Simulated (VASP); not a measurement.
A run of VASP 6.6.1 is set up as follows.

File INCAR:

```
  PREC = Accurate
  ENCUT = 600
  EDIFF = 1E-6
  ISMEAR = 0
  SIGMA = 0.2
  LREAL = F
  LASPH = T
  NELM = 120
  ALGO = Normal
  ISIF = 2
  LWAVE = F
  LCHARG = T
  GGA = PE
  LELF = T
  LVHAR = T
  NBANDS = 36
  GGA_COMPAT = F
```

KPOINTS

```
Automatic mesh
0
Gamma
  5 5 2
```

Contents of POSCAR:

```
SnBi2O2
1.0
    3.9029164652      0.0000000000      0.0000000000
   -1.9514582326      3.3800248077      0.0000000000
    0.0000000000      0.0000000000      9.1722035667
Sn Bi O
1 2 2
Direct
    0.0000000000      0.0000000000      0.5000000000
    0.0000000000      0.0000000000      0.8428353748
    0.0000000000      0.0000000000      0.1571646252
    0.6666666667      0.3333333333      0.0000000000
    0.3333333333      0.6666666667      0.0000000000
```

Potentials or basis: VASP PAW PBE potentials, release 64 (Sn_d, Bi_d, O).

The run is started by

```console
$ cat potpaw_PBE.64/Sn_d/POTCAR potpaw_PBE.64/Bi_d/POTCAR potpaw_PBE.64/O/POTCAR > POTCAR
$ mpirun -np 1 vasp_std > vasp.out
```

Question: Estimate the pressure.

Answer: -0.1 GPa.

Question: What does it give for the largest force?

Answer: 0.068 eV/Å.

Question: Predict the band gap on the k mesh.

Answer: Zero (bands 28 and 29 overlap by 2.54 eV).

Stress tensor (GPa, compression positive):
```
-0.16  0.00  0.00
 0.00 -0.16  0.00
 0.00  0.00  0.13
```

Caveat: the k points lie up to 0.37 Å⁻¹ apart, too coarse for converged energies and pressures of a metal; spin-orbit coupling is left out, which moves the levels of the heavy elements.

Time and hardware: the PBE single point behind this (5 atoms in its input) needed 88 s of wall time on one MPI rank of Intel Xeon 8481C. The host was shared with other jobs, which can slow a run.
